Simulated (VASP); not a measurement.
# B3As5 (I4/mmm) in VASP: notebook

B3As5 is run at these levels: PBE; tasks: single point.

Program: VASP 6.6.1. These are calculated values, not measurements. Logs are shortened: lines on timing, memory, paths and dates and some standing lists are left out, and cuts for length are marked.

### Step 1. The cell of the first run

Symmetry: I4/mmm, No. 139, tetragonal system. The conventional cell has a = 7.973 Å, b = 7.973 Å, c = 6.014 Å, α = 90.00°, β = 90.00°, γ = 90.00°. Within 2.7 Å of B (site symmetry -4m2) lie 4 As at 2.04 Å. B (site symmetry 4/mmm) has 10 As at 3.01 to 3.98 Å within 4.0 Å. As (site symmetry m2m) has 2 B at 2.04 Å and 2 As at 2.60 to 2.77 Å within 2.8 Å. Within 3.4 Å of As (site symmetry 4/mmm) lie 4 As at 2.60 Å and 2 B at 3.01 Å.

The cell was generated, and may not be a known phase.

### Step 2. Single point, PBE

Contents of INCAR:

```
  PREC = Accurate
  ENCUT = 500
  EDIFF = 1E-6
  ISMEAR = 0
  SIGMA = 0.2
  LREAL = F
  LASPH = T
  NELM = 120
  ALGO = Normal
  ISIF = 2
  LWAVE = F
  LCHARG = F
  GGA = PE
  NBANDS = 27
  GGA_COMPAT = F
```

Contents of KPOINTS:

```
Automatic mesh
0
Gamma
  4 4 4
```

Contents of POSCAR:

```
B3As5
1.0
   -3.9865433216      3.9865433216      3.0072241995
    3.9865433216     -3.9865433216      3.0072241995
    3.9865433216      3.9865433216     -3.0072241995
B As
3 5
Direct
    0.7500000000      0.2500000000      0.5000000000
    0.2500000000      0.7500000000      0.5000000000
    0.0000000000      0.0000000000      0.0000000000
    0.5000000000      0.8262054365      0.3262054365
    0.5000000000      0.1737945635      0.6737945635
    0.8262054365      0.5000000000      0.3262054365
    0.1737945635      0.5000000000      0.6737945635
    0.5000000000      0.5000000000      0.0000000000
```

Potentials or basis: VASP PAW PBE potentials, release 64 (B, As).

Command:

```
cat potpaw_PBE.64/B/POTCAR potpaw_PBE.64/As/POTCAR > POTCAR
mpirun -np 1 vasp_std > vasp.out
```

OUTCAR:

```text
PREC = Accurate
   ENCUT = 500
   EDIFF = 1E-6
   ISMEAR = 0
   LREAL = F
   LASPH = T
   NELM = 120
   ISIF = 2
   GGA = PE

 ion  position               nearest neighbor table
   1  0.750  0.250  0.500-   4 2.04   5 2.04   6 2.04   7 2.04
   2  0.250  0.750  0.500-   4 2.04   5 2.04   6 2.04   7 2.04
   3  0.000  0.000  0.000-
   4  0.500  0.826  0.326-   1 2.04   2 2.04   8 2.60   5 2.77
   5  0.500  0.174  0.674-   1 2.04   2 2.04   8 2.60   4 2.77
   6  0.826  0.500  0.326-   1 2.04   2 2.04   8 2.60   7 2.77
   7  0.174  0.500  0.674-   1 2.04   2 2.04   8 2.60   6 2.77
   8  0.500  0.500  0.000-   4 2.60   5 2.60   6 2.60   7 2.60

  LATTYP: Found a body centered tetragonal cell.
 ALAT       =     7.9730866432
 C/A-ratio  =     0.7543437903

  Lattice vectors:

 A1 = (  -3.9865433216,   3.9865433216,   3.0072241995)
 A2 = (   3.9865433216,  -3.9865433216,   3.0072241995)
 A3 = (   3.9865433216,   3.9865433216,  -3.0072241995)

Analysis of symmetry for initial positions (statically):
=====================================================================
 Subroutine PRICEL returns:
 Original cell was already a primitive cell.

 Routine SETGRP: Setting up the symmetry group for a
 body centered tetragonal supercell.

 Subroutine GETGRP returns: Found 16 space group operations
 (whereof 16 operations were pure point group operations)
 out of a pool of 16 trial point group operations.

The static configuration has the point symmetry D_4h.

Analysis of symmetry for dynamics (positions and initial velocities):
=====================================================================
 Subroutine PRICEL returns:
 Original cell was already a primitive cell.

 Routine SETGRP: Setting up the symmetry group for a
 body centered tetragonal supercell.

 Subroutine GETGRP returns: Found 16 space group operations
 (whereof 16 operations were pure point group operations)
 out of a pool of 16 trial point group operations.

The dynamic configuration has the point symmetry D_4h.

 Subroutine INISYM returns: Found 16 space group operations
 (whereof 16 operations are pure point group operations),
 and found     1 'primitive' translations

----------------------------------------------------------------------------------------

                                     Primitive cell

  volume of cell :     191.1696

  direct lattice vectors                    reciprocal lattice vectors
    -3.986543322  3.986543322  3.007224199     0.000000000  0.125421941  0.166266286
     3.986543322 -3.986543322  3.007224199     0.125421941  0.000000000  0.166266286
     3.986543322  3.986543322 -3.007224199     0.125421941  0.125421941  0.000000000

  length of vectors
     6.389714602  6.389714602  6.389714602     0.208266995  0.208266995  0.177373410

  position of ions in fractional coordinates (direct lattice)
     0.750000000  0.250000000  0.500000000
     0.250000000  0.750000000  0.500000000
     0.000000000  0.000000000  0.000000000
     0.500000000  0.826205436  0.326205436
     0.500000000  0.173794564  0.673794564
     0.826205436  0.500000000  0.326205436
     0.173794564  0.500000000  0.673794564
     0.500000000  0.500000000  0.000000000

  ion indices of the primitive-cell ions
   primitive index   ion index
                 1           1
                 2           2
                 3           3
                 4           4
                 5           5
                 6           6
                 7           7
                 8           8

----------------------------------------------------------------------------------------

 KPOINTS: Automatic mesh

Automatic generation of k-mesh.
 Grid dimensions read from file:
 generate k-points for:    4    4    4

 Generating k-lattice:

  Cartesian coordinates                     Fractional coordinates (reciprocal lattice)
     0.000000000  0.031355485  0.041566572     0.250000000  0.000000000 -0.000000000
     0.031355485  0.000000000  0.041566572     0.000000000  0.250000000 -0.000000000
     0.031355485  0.031355485  0.000000000     0.000000000  0.000000000  0.250000000

  Length of vectors
     0.052066749  0.052066749  0.044343352

  Shift w.r.t. Gamma in fractional coordinates (k-lattice)
     0.000000000  0.000000000  0.000000000

 Subroutine IBZKPT returns following result:
 ===========================================

 Found     13 irreducible k-points:

 Following reciprocal coordinates:
            Coordinates               Weight
  0.000000  0.000000  0.000000      1.000000
  0.250000  0.000000  0.000000      8.000000
  0.500000  0.000000  0.000000      4.000000
  0.250000  0.250000  0.000000      8.000000
  0.500000  0.250000  0.000000     16.000000
 -0.250000  0.250000  0.000000      4.000000
  0.500000  0.500000  0.000000      2.000000
  0.250000  0.250000  0.250000      2.000000
 -0.250000  0.250000  0.250000      4.000000
  0.500000  0.500000  0.250000      4.000000
 -0.250000  0.500000  0.250000      8.000000
 -0.250000 -0.250000  0.250000      2.000000
  0.500000  0.500000  0.500000      1.000000
   k-points           NKPTS =     13   k-points in BZ     NKDIM =     13   number of bands    NBANDS=     27
   number of dos      NEDOS =    301   number of ions     NIONS =      8
   total plane-waves  NPLWV = 110592
   dimension x,y,z NGX =    48 NGY =   48 NGZ =   48
   dimension x,y,z NGXF=    96 NGYF=   96 NGZF=   96
   ions per type =               3   5
   NGX,Y,Z   is equivalent  to a cutoff of  12.49, 12.49, 12.49 a.u.
   NGXF,Y,Z  is equivalent  to a cutoff of  24.98, 24.98, 24.98 a.u.
 SYSTEM =  unknown system
   PREC   = accura    normal or accurate (medium, high low for compatibility)
   ISTART =      0    job   : 0-new  1-cont  2-samecut
   ICHARG =      2    charge: 1-file 2-atom 10-const
   ISPIN  =      1    spin polarized calculation?
   LNONCOLLINEAR =      F non collinear calculations
   LSORBIT =      F    spin-orbit coupling
   LASPH  =      T    aspherical Exc in radial PAW
   ENCUT  =  500.0 eV  36.75 Ry    6.06 a.u.  11.65 11.65 11.65*2*pi/ulx,y,z
   NELM   =    120;   NELMIN=  2; NELMDL= -5     # of ELM steps
   EDIFF  = 0.1E-05   stopping-criterion for ELM
   LREAL  =      F    real-space projection
[... 7 lines left out ...]
   TEBEG  =    0.0;   TEEND  =   0.0 temperature during run
   PSTRESS=    0.0 pullay stress
   NELECT =      34.0000    total number of electrons
   NUPDOWN=      -1.0000    fix difference up-down
   EMIN   =  10.00;   EMAX   =-10.00  energy-range for DOS
   EFERMI =   0.00;   METHOD = LEGACY
   ISMEAR =     0;   SIGMA  =   0.20  broadening in eV -4-tet -1-fermi 0-gaus
   EFERMI_NEDOS =   21; number of points for ismear=-14 and -15
   IALGO  =     38    algorithm
   IMIX   =      4    mixing-type and parameters
     AMIX     =   0.40;   BMIX     =  1.00
     AMIX_MAG =   1.60;   BMIX_MAG =  1.00
  volume/ion in A,a.u.               =      23.90       161.26
  Fermi-wavevector in a.u.,A,eV,Ry     =   0.920651  1.739778 11.532266  0.847598
  Thomas-Fermi vector in A             =   2.045980
   LORBIT       =      0    0 simple, 1 ext, 2 COOP (PROOUT), +10 PAW based schemes
   GGA     = PE    functional components
   LHFCALC =     F    Hartree Fock is set to
   AEXX    =    0.0000 exact exchange contribution
   IVDW    =     0    specifies the selected vdW correction
   LEPSILON=     F    determine dielectric tensor
   LRPA    =     F    only Hartree local field effects (RPA)
 non-spin polarized calculation
 Gauss-broadening in eV      SIGMA  =   0.20
  energy-cutoff  :      500.00
  volume of cell :      191.17
 maximum number of plane-waves:      4895
 NGX is ok and might be reduce to    48

 number of electron      33.9999999 magnetization

 Free energy of the ion-electron system (eV)
  ---------------------------------------------------
  ext. energy  EPLUGINS =         0.00000000
  ---------------------------------------------------
  free energy    TOTEN  =       -34.62861583 eV

  energy without entropy =      -34.53218616  energy(sigma->0) =      -34.58040100

 E-fermi :   2.1665     XC(G=0):  -8.3824

 val. band max:        2.1306268451   @ k =   0.2500   0.2500   0.0000
 cond. band min:       2.1679835211   @ k =   0.5000   0.0000   0.0000
 fundamental gap:      0.0373566760
 Fermi energy:         2.1665313189

 k-point     1 :       0.0000    0.0000    0.0000
  band No.  band energies     occupation
      1     -11.8607      2.00000
      2      -9.5147      2.00000
      3      -8.8664      2.00000
      4      -8.1557      2.00000
      5      -8.1557      2.00000
      6      -5.6269      2.00000
[... 19 lines left out ...]
     26       7.4270      0.00000
     27       7.4270      0.00000

 k-point     2 :       0.2500    0.0000    0.0000
  band No.  band energies     occupation
      1     -11.6281      2.00000
      2     -10.0445      2.00000
      3      -9.2669      2.00000
      4      -8.1707      2.00000
      5      -7.4583      2.00000
      6      -4.8731      2.00000
[... 19 lines left out ...]
     26       6.8422      0.00000
     27       7.6419      0.00000

 k-point     3 :       0.5000    0.0000    0.0000
  band No.  band energies     occupation
      1     -11.0733      2.00000
      2     -10.8443      2.00000
      3      -9.4625      2.00000
      4      -8.1854      2.00000
      5      -6.8731      2.00000
      6      -4.1593      2.00000
[... 264 lines left out ...]
      1     -11.2619      2.00000
      2     -10.7133      2.00000
      3      -8.7089      2.00000
      4      -8.1864      2.00000
      5      -8.1864      2.00000
      6      -3.7810      2.00000
[... 19 lines left out ...]
     26       6.6433      0.00000
     27       7.6334      0.00000

 k-point    13 :       0.5000    0.5000    0.5000
  band No.  band energies     occupation
      1     -11.4387      2.00000
      2     -10.5231      2.00000
      3      -8.2874      2.00000
      4      -8.2874      2.00000
      5      -8.2000      2.00000
      6      -5.7495      2.00000
[... 19 lines left out ...]
     26       7.2756      0.00000
     27       7.4678      0.00000

------------------------ aborting loop because EDIFF is reached ----------------------------------------

  FORCE on cell =-STRESS in cart. coord.  units (eV):
  Direction    XX          YY          ZZ          XY          YZ          ZX
  --------------------------------------------------------------------------------------
  -------------------------------------------------------------------------------------
  Total        0.8657131      0.8657131      0.4637374      0.0000000      0.0000000     -0.0000000
  in kB        7.2554741      7.2554741      3.8865473      0.0000000      0.0000000     -0.0000000
  external PRESSURE =       6.1324985 kB  Pullay stress =       0.0000000 kB

 VOLUME and BASIS-vectors are now :
 -----------------------------------------------------------------------------
  energy-cutoff  :      500.00
  volume of cell :      191.17
      direct lattice vectors                 reciprocal lattice vectors
    -3.986543322  3.986543322  3.007224199     0.000000000  0.125421941  0.166266286
     3.986543322 -3.986543322  3.007224199     0.125421941  0.000000000  0.166266286
     3.986543322  3.986543322 -3.007224199     0.125421941  0.125421941  0.000000000

 POSITION                                       TOTAL-FORCE (eV/Angst)
 -----------------------------------------------------------------------------------
     -0.00000      3.98654      1.50361        -0.000000     -0.000000     -0.000000
      3.98654     -0.00000      1.50361         0.000000     -0.000000      0.000000
      0.00000      0.00000      0.00000        -0.000000     -0.000000     -0.000000
      2.60086     -0.00000      3.00722        -0.042000     -0.000000     -0.000000
      1.38568      3.98654      0.00000         0.042000     -0.000000     -0.000000
     -0.00000      2.60086      3.00722         0.000000     -0.042000     -0.000000
      3.98654      1.38568      0.00000         0.000000      0.042000     -0.000000
      0.00000      0.00000      3.00722        -0.000000     -0.000000     -0.000000
 -----------------------------------------------------------------------------------
    total drift:                               -0.000000     -0.000000     -0.000000

  FREE ENERGIE OF THE ION-ELECTRON SYSTEM (eV)
  ---------------------------------------------------
  free  energy   TOTEN  =       -34.6286158325 eV

  energy  without entropy=      -34.5321861579  energy(sigma->0) =      -34.58040100
```

Run time: 2.2 min. Hardware: 1 thread of Intel Xeon 8259CL, shared host; peak memory 0.33 GiB.

What came out:

* Free energy: -34.6286 eV
* Pressure: 0.6 GPa
* Largest force: 0.042 eV/Å
* Band gap on the k mesh: zero (bands 17 and 18 overlap by 1.60 eV)

Forces in eV/Å, atoms in the order of the input:
```
B    0.000  0.000  0.000
B    0.000  0.000  0.000
B    0.000  0.000  0.000
As  -0.042  0.000  0.000
As   0.042  0.000  0.000
As   0.000 -0.042  0.000
As   0.000  0.042  0.000
As   0.000  0.000  0.000
```

Stress tensor (GPa, compression positive):
```
0.73 0.00 0.00
0.00 0.73 0.00
0.00 0.00 0.39
```

### Step 3. Single point, PBE

This run uses another cell than the first one, of 14.77 Å³/atom.

Contents of INCAR:

```
PREC = Accurate
ENCUT = 500
EDIFF = 1E-6
ISMEAR = 0
SIGMA = 0.2
LREAL = False
LASPH = True
NELM = 120
ALGO = Normal
ISIF = 2
LWAVE = False
LCHARG = True
GGA = PE
LELF = True
LVHAR = True
NBANDS = 27
GGA_COMPAT = False
```

Contents of KPOINTS:

```
regular mesh
0
Gamma
  4 4 4
```

Contents of POSCAR:

```
B3As5
1.0
   -3.1722197825      3.1722197825      2.9355396300
    3.1722197825     -3.1722197825      2.9355396300
    3.1722197825      3.1722197825     -2.9355396300
B As
3 5
Direct
    0.5000000000      0.0000000000      0.5000000000
    0.0000000000      0.5000000000      0.5000000000
    0.5000000000      0.5000000000      0.0000000000
    0.5000000000      0.5000000000      0.5000000000
    0.0000000000      0.0000000000      0.5000000000
    0.5000000000      0.0000000000      0.0000000000
    0.0000000000      0.5000000000      0.0000000000
    0.0000000000      0.0000000000      0.0000000000
```

Potentials or basis: VASP PAW PBE potentials, release 64 (B, As).

Command:

```
cat potpaw_PBE.64/B/POTCAR potpaw_PBE.64/As/POTCAR > POTCAR
mpirun -np 1 vasp_std > vasp.out
```

It took 51 s on 1 thread of AMD EPYC (Zen 3), shared host; peak memory 0.21 GiB.

It converged, with:

- Free energy: -32.6867 eV
- Pressure: -0.1 GPa
- Band gap on the k mesh: zero (bands 17 and 18 overlap by 1.89 eV)

Stress tensor (GPa, compression positive):
```
 0.03  0.00  0.00
 0.00  0.03  0.00
 0.00  0.00 -0.47
```

Levels at points of the mesh, in eV from the Fermi level:
| k point | band 14 | band 15 | band 16 | band 17 | band 18 | band 19 |
| --- | --- | --- | --- | --- | --- | --- |
| (0.00, 0.00, 0.00) | -2.36 | -1.91 | -1.91 | -0.02 | 2.95 | 3.17 |
| (0.50, 0.00, 0.00) | -1.93 | -1.60 | -1.11 | -0.89 | -0.24 | -0.14 |
| (0.50, 0.50, 0.00) | -1.93 | -1.57 | -1.31 | -0.95 | -0.19 | 0.80 |
| (0.50, 0.50, 0.50) | -2.29 | 1.06 | 1.36 | 1.36 | 1.46 | 1.60 |

Caveat: the k points lie up to 0.36 Å⁻¹ apart, too coarse for converged energies and pressures of a metal.

The gap in the log of VASP goes by the Fermi energy; the results here count the filled bands.